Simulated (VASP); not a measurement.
# LiMo16 (a cell with a defect) in VASP: single point with PBEsol

Aim: the single point of LiMo16 (a cell with a defect) with PBEsol.

All numbers are computed with VASP 6.6.1; they aren't measurements. Logs are shortened: lines on timing, memory, paths and dates and some standing lists are left out, and cuts for length are marked.

**1. The cell of the first run**

The cell holds a defect, 17 atoms: a = 6.300 Å, b = 6.300 Å, c = 6.300 Å, α = 90.00°, β = 90.00°, γ = 90.00°.

**2. Single point, PBEsol**

Contents of INCAR:

```
PREC = Accurate
ENCUT = 520
EDIFF = 1E-6
ISMEAR = 0
SIGMA = 0.05
LREAL = Auto
LASPH = T
NELM = 100
ALGO = Normal
ISIF = 2
LWAVE = F
LCHARG = F
GGA = PS
NBANDS = 128
```

Contents of KPOINTS:

```
regular mesh
0
Gamma
  3 3 3
```

Contents of POSCAR:

```
LiMo16
1.0
    6.3000000000      0.0000000000      0.0000000000
    0.0000000000      6.3000000000      0.0000000000
    0.0000000000      0.0000000000      6.3000000000
Mo Li
16 1
Direct
   -0.0070980785      0.0000034876     -0.0002217103
    0.4929217158      0.0000039656      0.0027708512
   -0.0070920065      0.5000033566      0.0027785281
   -0.0071579196      0.0000036339      0.5003332790
    0.2350632456      0.2421881244      0.2500622939
    0.4928822058      0.5000027667     -0.0633804309
    0.4928478977      0.0000029721      0.4973179731
    0.7506844245      0.2421814700      0.2501423110
   -0.0071437118      0.5000036251      0.4973067660
    0.2350632971      0.7578191855      0.2500632704
    0.2312971377      0.2384410109      0.7500770190
    0.4928638616      0.5000033558      0.5634523866
    0.7506851399      0.7578264866      0.2501445204
    0.7544398639      0.2384273005      0.7500803261
    0.2312972135      0.7615661825      0.7500767593
    0.7544393181      0.7615793701      0.7500809331
    0.4929197952      0.5000043059      0.2500125240
```

Potentials or basis: VASP PAW PBE potentials, release 64 (Mo_sv, Li_sv).

Run with:

```
$ cat potpaw_PBE.64/Mo_sv/POTCAR potpaw_PBE.64/Li_sv/POTCAR > POTCAR
$ mpirun -np 1 vasp_std > vasp.out
```

OUTCAR:

```text
PREC = Accurate
   ENCUT = 520
   EDIFF = 1E-6
   ISMEAR = 0
   LREAL = Auto
   LASPH = T
   NELM = 100
   ISIF = 2
   GGA = PS

 ion  position               nearest neighbor table
   1  0.993  0.000  1.000-  11 2.64  15 2.64  14 2.64  16 2.64   5 2.67  10 2.67   8 2.67  13 2.67
                             4 3.15   2 3.15   3 3.15   3 3.15   2 3.15   4 3.15
   2  0.493  0.000  0.003-   8 2.72  13 2.72   5 2.72  10 2.72  14 2.74  16 2.74  11 2.74  15 2.74
                             7 3.12   1 3.15   1 3.15   6 3.18   6 3.18   7 3.18
   3  0.993  0.500  0.003-   5 2.72  10 2.72   8 2.72  13 2.72  11 2.74  15 2.74  16 2.74  14 2.74
                             9 3.12   1 3.15   1 3.15   6 3.18   6 3.18   9 3.18
   4  0.993  0.000  0.500-  14 2.64  16 2.64  15 2.64  11 2.64  13 2.67   8 2.67  10 2.67   5 2.67
                             1 3.15   7 3.15   9 3.15   9 3.15   7 3.15   1 3.15
   5  0.235  0.242  0.250-  17 2.30   1 2.67   4 2.67   7 2.72   3 2.72   9 2.72   2 2.72  12 3.03
                             6 3.03  10 3.05   8 3.05  11 3.15  11 3.15   8 3.25  10 3.25
   6  0.493  0.500  0.937-  17 1.97  12 2.35  14 2.61  16 2.61  11 2.61  15 2.61   5 3.03  10 3.03
                             8 3.03  13 3.03   3 3.18   2 3.18   2 3.18   3 3.18
   7  0.493  0.000  0.497-  13 2.72   8 2.72  10 2.72   5 2.72  15 2.74  11 2.74  16 2.74  14 2.74
                             2 3.12   4 3.15   4 3.15  12 3.18  12 3.18   2 3.18
   8  0.751  0.242  0.250-  17 2.30   4 2.67   1 2.67   9 2.72   7 2.72   2 2.72   3 2.72  12 3.03
                             6 3.03  13 3.05   5 3.05  14 3.15  14 3.15   5 3.25  13 3.25
   9  0.993  0.500  0.497-  13 2.72   8 2.72  10 2.72   5 2.72  14 2.74  16 2.74  15 2.74  11 2.74
                             3 3.12   4 3.15   4 3.15  12 3.18  12 3.18   3 3.18
  10  0.235  0.758  0.250-  17 2.30   1 2.67   4 2.67   7 2.72   3 2.72   9 2.72   2 2.72  12 3.03
                             6 3.03   5 3.05  13 3.05  15 3.15  15 3.15  13 3.25   5 3.25
  11  0.231  0.238  0.750-   6 2.61  12 2.61   1 2.64   4 2.64   3 2.74   7 2.74   2 2.74   9 2.74
                            14 3.00  15 3.00   5 3.15   5 3.15  15 3.30  14 3.30
  12  0.493  0.500  0.563-  17 1.97   6 2.35  11 2.61  15 2.61  16 2.61  14 2.61  13 3.03   8 3.03
                            10 3.03   5 3.03   9 3.18   7 3.18   7 3.18   9 3.18
  13  0.751  0.758  0.250-  17 2.30   4 2.67   1 2.67   9 2.72   7 2.72   2 2.72   3 2.72  12 3.03
                             6 3.03   8 3.05  10 3.05  16 3.15  16 3.15  10 3.25   8 3.25
  14  0.754  0.238  0.750-   6 2.61  12 2.61   4 2.64   1 2.64   2 2.74   3 2.74   9 2.74   7 2.74
                            16 3.00  11 3.00   8 3.15   8 3.15  11 3.30  16 3.30
  15  0.231  0.762  0.750-   6 2.61  12 2.61   1 2.64   4 2.64   3 2.74   7 2.74   2 2.74   9 2.74
                            16 3.00  11 3.00  10 3.15  10 3.15  11 3.30  16 3.30
  16  0.754  0.762  0.750-   6 2.61  12 2.61   4 2.64   1 2.64   2 2.74   3 2.74   9 2.74   7 2.74
                            14 3.00  15 3.00  13 3.15  13 3.15  15 3.30  14 3.30
  17  0.493  0.500  0.250-   6 1.97  12 1.97   8 2.30  13 2.30  10 2.30   5 2.30

  LATTYP: Found a simple cubic cell.
 ALAT       =     6.3000000000

  Lattice vectors:

 A1 = (   6.3000000000,   0.0000000000,   0.0000000000)
 A2 = (   0.0000000000,   6.3000000000,   0.0000000000)
 A3 = (   0.0000000000,   0.0000000000,   6.3000000000)

Analysis of symmetry for initial positions (statically):
=====================================================================
 Subroutine PRICEL returns:
 Original cell was already a primitive cell.

 Routine SETGRP: Setting up the symmetry group for a
 simple cubic supercell.

 Subroutine GETGRP returns: Found  2 space group operations
 (whereof  2 operations were pure point group operations)
 out of a pool of 48 trial point group operations.

The static configuration has the point symmetry C_1h.

Analysis of symmetry for dynamics (positions and initial velocities):
=====================================================================
 Subroutine PRICEL returns:
 Original cell was already a primitive cell.

 Routine SETGRP: Setting up the symmetry group for a
 simple cubic supercell.

 Subroutine GETGRP returns: Found  2 space group operations
 (whereof  2 operations were pure point group operations)
 out of a pool of 48 trial point group operations.

The dynamic configuration has the point symmetry C_1h.

 Subroutine INISYM returns: Found  2 space group operations
 (whereof  2 operations are pure point group operations),
 and found     1 'primitive' translations

----------------------------------------------------------------------------------------
[... 64 lines left out ...]
     0.000000000  0.052910053  0.000000000     0.000000000  0.333333333  0.000000000
     0.000000000  0.000000000  0.052910053     0.000000000  0.000000000  0.333333333

  Length of vectors
     0.052910053  0.052910053  0.052910053

  Shift w.r.t. Gamma in fractional coordinates (k-lattice)
     0.000000000  0.000000000  0.000000000

 Subroutine IBZKPT returns following result:
 ===========================================

 Found     10 irreducible k-points:

 Following reciprocal coordinates:
            Coordinates               Weight
  0.000000  0.000000  0.000000      1.000000
  0.333333  0.000000  0.000000      2.000000
  0.000000  0.333333  0.000000      2.000000
  0.000000  0.000000  0.333333      2.000000
  0.333333  0.333333  0.000000      4.000000
  0.000000  0.333333  0.333333      4.000000
  0.333333  0.000000  0.333333      2.000000
 -0.333333  0.000000  0.333333      2.000000
  0.333333  0.333333  0.333333      4.000000
 -0.333333  0.333333  0.333333      4.000000
   k-points           NKPTS =     10   k-points in BZ     NKDIM =     10   number of bands    NBANDS=    128
   number of dos      NEDOS =    301   number of ions     NIONS =     17
   total plane-waves  NPLWV = 110592
   dimension x,y,z NGX =    48 NGY =   48 NGZ =   48
   dimension x,y,z NGXF=    96 NGYF=   96 NGZF=   96
   ions per type =              16   1
   NGX,Y,Z   is equivalent  to a cutoff of  12.67, 12.67, 12.67 a.u.
   NGXF,Y,Z  is equivalent  to a cutoff of  25.33, 25.33, 25.33 a.u.
 SYSTEM =  unknown system
   PREC   = accura    normal or accurate (medium, high low for compatibility)
   ISTART =      0    job   : 0-new  1-cont  2-samecut
   ICHARG =      2    charge: 1-file 2-atom 10-const
   ISPIN  =      1    spin polarized calculation?
   LNONCOLLINEAR =      F non collinear calculations
   LSORBIT =      F    spin-orbit coupling
   LASPH  =      T    aspherical Exc in radial PAW
   ENCUT  =  520.0 eV  38.22 Ry    6.18 a.u.  11.71 11.71 11.71*2*pi/ulx,y,z
   NELM   =    100;   NELMIN=  2; NELMDL= -5     # of ELM steps
   EDIFF  = 0.1E-05   stopping-criterion for ELM
   LREAL  =      T    real-space projection
   EDIFFG = 0.1E-04   stopping-criterion for IOM
   NSW    =      0    number of steps for IOM
   IBRION =     -1    ionic relax: 0-MD 1-quasi-New 2-CG
   NFREE  =      0    steps in history (QN), initial steepest desc. (CG)
   ISIF   =      2    stress and relaxation
   ISYM   =      2    0-nonsym 1-usesym 2-fastsym
   POTIM  = 0.5000    time-step for ionic-motion
   TEBEG  =    0.0;   TEEND  =   0.0 temperature during run
   PSTRESS=    0.0 pullay stress
   NELECT =     227.0000    total number of electrons
   NUPDOWN=      -1.0000    fix difference up-down
   EMIN   =  10.00;   EMAX   =-10.00  energy-range for DOS
   EFERMI =   0.00;   METHOD = LEGACY
   ISMEAR =     0;   SIGMA  =   0.05  broadening in eV -4-tet -1-fermi 0-gaus
   EFERMI_NEDOS =   21; number of points for ismear=-14 and -15
   IALGO  =     38    algorithm
   IMIX   =      4    mixing-type and parameters
     AMIX     =   0.40;   BMIX     =  1.00
     AMIX_MAG =   1.60;   BMIX_MAG =  1.00
  volume/ion in A,a.u.               =      14.71        99.26
  Fermi-wavevector in a.u.,A,eV,Ry     =   1.585171  2.995540 34.188290  2.512768
  Thomas-Fermi vector in A             =   2.684677
   LORBIT       =      0    0 simple, 1 ext, 2 COOP (PROOUT), +10 PAW based schemes
   GGA     = PS    functional components
   LHFCALC =     F    Hartree Fock is set to
   AEXX    =    0.0000 exact exchange contribution
   IVDW    =     0    specifies the selected vdW correction
   LEPSILON=     F    determine dielectric tensor
   LRPA    =     F    only Hartree local field effects (RPA)
 non-spin polarized calculation
 Gauss-broadening in eV      SIGMA  =   0.05
  energy-cutoff  :      520.00
  volume of cell :      250.05
 maximum number of plane-waves:      6763
   NGX = 23   NGY = 23   NGZ = 23

 number of electron     227.0000000 magnetization

 Free energy of the ion-electron system (eV)
  ---------------------------------------------------
  ext. energy  EPLUGINS =         0.00000000
  ---------------------------------------------------
  free energy    TOTEN  =      -184.88078255 eV

  energy without entropy =     -184.87392141  energy(sigma->0) =     -184.87735198

 E-fermi :  12.4853     XC(G=0): -13.5815

 val. band max:       12.4688802124   @ k =   0.3333   0.3333   0.0000
 cond. band min:      12.5157063443   @ k =   0.3333   0.3333   0.0000
 fundamental gap:      0.0468261318
 Fermi energy:        12.4853178197

 k-point     1 :       0.0000    0.0000    0.0000
  band No.  band energies     occupation
      1     -48.5200      2.00000
      2     -48.3182      2.00000
      3     -48.3180      2.00000
      4     -48.3097      2.00000
      5     -48.2955      2.00000
      6     -48.2854      2.00000
[... 1269 lines left out ...]
    124      14.0179      0.00000
    125      14.0260      0.00000
 [bands above 125 left out]

------------------------ aborting loop because EDIFF is reached ----------------------------------------

  FORCE on cell =-STRESS in cart. coord.  units (eV):
  Direction    XX          YY          ZZ          XY          YZ          ZX
  --------------------------------------------------------------------------------------
  -------------------------------------------------------------------------------------
  Total        8.6490305      8.6564807     17.9567041      0.0000000      0.0000000      0.0023096
  in kB       55.4187034     55.4664408    115.0576661      0.0000000      0.0000000      0.0147987
  external PRESSURE =      75.3142701 kB  Pullay stress =       0.0000000 kB

 VOLUME and BASIS-vectors are now :
 -----------------------------------------------------------------------------
  energy-cutoff  :      520.00
  volume of cell :      250.05
      direct lattice vectors                 reciprocal lattice vectors
     6.300000000  0.000000000  0.000000000     0.158730159  0.000000000  0.000000000
     0.000000000  6.300000000  0.000000000     0.000000000  0.158730159  0.000000000
     0.000000000  0.000000000  6.300000000     0.000000000  0.000000000  0.158730159

 POSITION                                       TOTAL-FORCE (eV/Angst)
 -----------------------------------------------------------------------------------
      6.25528      0.00002      6.29860        -0.001297      0.000000      0.017859
      3.10541      0.00002      0.01746        -0.002240      0.000000      0.003979
      6.25532      3.15002      0.01750        -0.003413      0.000000      0.003157
      6.25491      0.00002      3.15210         0.003576      0.000000     -0.014037
      1.48090      1.52579      1.57539        -0.002734     -0.002386      0.001384
      3.10516      3.15002      5.90070         0.000405      0.000000      0.041912
[... 9 lines left out ...]
      4.75297      4.79795      4.72551         0.017275      0.014735      0.001132
      3.10539      3.15003      1.57508        -0.006784      0.000000      0.001733
 -----------------------------------------------------------------------------------
    total drift:                               -0.004442     -0.618836      0.000085

  FREE ENERGIE OF THE ION-ELECTRON SYSTEM (eV)
  ---------------------------------------------------
  free  energy   TOTEN  =      -184.8807825523 eV

  energy  without entropy=     -184.8739214065  energy(sigma->0) =     -184.87735198
```

Wall time 15 min (1 thread of Intel Xeon (Emerald Rapids), shared host); peak memory 0.45 GiB.

Results:

```yaml
Free_energy: -184.8808 eV
Largest_force: 0.043 eV/Å
Band_gap_on_the_k_mesh: zero (an odd number of electrons rules out a gap without spin polarisation)
```

Forces on the atoms (eV/Å):
```
Mo  -0.001  0.000  0.018
Mo  -0.002  0.000  0.004
Mo  -0.003  0.000  0.003
Mo   0.004  0.000 -0.014
Mo  -0.003 -0.002  0.001
Mo   0.000  0.000  0.042
Mo   0.000  0.000 -0.003
Mo   0.005 -0.002 -0.004
Mo   0.001  0.000 -0.002
Mo  -0.003  0.002  0.001
Mo  -0.015 -0.018 -0.001
Mo   0.000  0.000 -0.043
Mo   0.005  0.002 -0.004
Mo   0.017 -0.015  0.001
Mo  -0.015  0.018 -0.001
Mo   0.017  0.015  0.001
Li  -0.007  0.000  0.002
```

Caveat: the cutoff is under 1.25 times the usual one of these potentials, so pressure, stress and relaxed cells hold a basis-set (Pulay) error; the PAW data sets were made with another functional, which shifts forces and pressure a little.

The gap in the log of VASP goes by the Fermi energy; the results here count the filled bands.